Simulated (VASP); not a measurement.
Write the native input for VASP 6.6.1 that does the following.

```
Task                   : single point
Functional             : PBEsol
Potentials or basis    : VASP PAW PBE potentials, release 64 (Au)
Cutoff                 : 520 eV
k mesh                 : 18 × 18 × 10
Occupations            : gaussian, width 0.15 eV
Spin                   : no spin polarisation
Dipole correction      : no
Further INCAR settings : ALGO = Fast; EDIFF = 1e-06; NBANDS = 18
```

The structure of Au lies in POSCAR:

```
Au
1.0
    2.9869983627      0.0000000000      0.0000000000
   -1.4934991814      2.5868164632      0.0000000000
    0.0000000000      0.0000000000      4.9532000000
Au
2
Direct
    0.3333333333      0.6666666667      0.7500000000
    0.6666666667      0.3333333333      0.2500000000
```

This isn't the form of Au at room conditions, which is fcc.

This cell differs from its parent crystal: strain +0.030 along x and y, +0.015 along z.

The input as run:

INCAR

```
SYSTEM = Au
  PREC = Accurate
  ENCUT = 520
  EDIFF = 1E-6
  ISMEAR = 0
  SIGMA = 0.15
  LREAL = .False.
  LASPH = .True.
  NELM = 100
  ALGO = Fast
  ISIF = 2
  LWAVE = .False.
  LCHARG = .True.
  GGA = PS
  LELF = .True.
  LVHAR = .True.
  NBANDS = 18
```

KPOINTS

```
Automatic mesh
0
Gamma
  18 18 10
  0 0 0
```

Potentials or basis: VASP PAW PBE potentials, release 64 (Au).

Command:

```console
$ cat potpaw_PBE.64/Au/POTCAR > POTCAR
$ mpirun -np 1 vasp_std > vasp.out
```

Results of the run:

The pressure is -14.4 GPa and the band gap on the k mesh is zero (bands 11 and 12 overlap by 6.09 eV).

Caveat: the cell differs from its parent crystal (strain +0.030 along x and y, +0.015 along z); the cell stands under tension; the PAW data sets were made with another functional, which shifts forces and pressure a little; spin-orbit coupling is left out, which moves the levels of the heavy elements.

It took 98 s on 1 thread of AMD EPYC 7R13 Processor (Zen 3), on a shared host, peak memory 0.22 GiB.
